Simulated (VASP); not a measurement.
The system is SiS2.

```
CELL_PARAMETERS angstrom
0.00000 2.94697 2.94697
2.94697 0.00000 2.94697
2.94697 2.94697 0.00000
ATOMIC_POSITIONS crystal
Si 0.00000 0.00000 0.00000
S 0.25000 0.25000 0.25000
S 0.75000 0.75000 0.75000
```

Base run:

```yaml
Program: VASP 6.6.1
Functional: PBE
Potentials_or_basis: VASP PAW PBE potentials, release 64 (Si, S)
Cutoff: 500 eV
k_mesh: 6 × 6 × 6
Occupations: fermi-dirac, width 0.02 eV
Spin: no spin polarisation
```

Its results: band gap on the k mesh zero (bands 8 and 9 overlap by 2.55 eV); pressure 0.5 GPa.

**Question.** After a change of settings the same cell gave: band gap on the k mesh zero (bands 8 and 9 overlap by 1.32 eV); pressure 1.4 GPa. Which change was it?
A. k mesh from 6 × 6 × 6, through Γ to 6 × 6 × 6, shifted
B. further incar settings from ALGO = Normal; EDIFF = 1e-06; NBANDS = 15; ISYM = 0 to ALGO = Normal; EDIFF = 1e-06; NBANDS = 15; dispersion from none to D3(BJ)
C. further incar settings from ALGO = Normal; EDIFF = 1e-06; NBANDS = 15; ISYM = 0 to ALGO = Normal; EDIFF = 1e-06; NBANDS = 15
D. spin from no spin polarisation to collinear spin, zero start; further incar settings from ALGO = Normal; EDIFF = 1e-06; NBANDS = 15; ISYM = 0 to ALGO = Normal; EDIFF = 1e-06; NBANDS = 19

**Answer.** A.

Wall time of the runs with 3 atoms in the input: PBE+D3(BJ) single point, 22 s; PBE single point (7 runs), 7 s to 8.3 min each. They ran on one MPI rank of Intel Xeon 8259CL. Launch command: `mpirun -np 1 vasp_std > vasp.out`. This isn't a like-for-like benchmark. The hosts were shared, so the times are rough.
